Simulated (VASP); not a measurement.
Write the native input for VASP 6.6.1 that does the following.

* Task: single point
* Functional: PBE
* Potentials or basis: VASP PAW PBE potentials, release 64 (Fe, Ru_pv)
* Cutoff: 520 eV
* k mesh: 6 × 6 × 6
* Occupations: gaussian, width 0.1 eV
* Spin: no spin polarisation
* Dipole correction: no
* Further INCAR settings: ALGO = Normal; EDIFF = 1e-07; NBANDS = 22

The structure of Fe2Ru lies in POSCAR:

```
Fe2Ru
1.0
    0.0000000000      2.7478122200      2.7478122200
    2.7478122200      0.0000000000      2.7478122200
    2.7478122200      2.7478122200      0.0000000000
Fe Ru
2 1
Direct
    0.2500000000      0.2500000000      0.2500000000
    0.7500000000      0.7500000000      0.7500000000
    0.0000000000      0.0000000000      0.0000000000
```

The input as run:

INCAR

```
PREC = Accurate
ENCUT = 520
EDIFF = 1E-7
ISMEAR = 0
SIGMA = 0.1
LREAL = False
LASPH = True
NELM = 100
ALGO = Normal
ISIF = 2
LWAVE = False
LCHARG = False
GGA = PE
NBANDS = 22
```

KPOINTS

```
regular mesh
0
Gamma
  6 6 6
```

Potentials or basis: VASP PAW PBE potentials, release 64 (Fe, Ru_pv).

The run is started by

```console
$ cat potpaw_PBE.64/Fe/POTCAR potpaw_PBE.64/Ru_pv/POTCAR > POTCAR
$ mpirun -np 1 vasp_std > vasp.out
```

It gave:

```
Pressure               : -0.1 GPa
Band gap on the k mesh : zero (bands 15 and 16 overlap by 0.40 eV)
```

Caveat: the run has no spin polarisation.

Run time: 35 s on 1 thread of Oxide Virtual Turin-like Processor (shared host), peak memory 0.14 GiB.
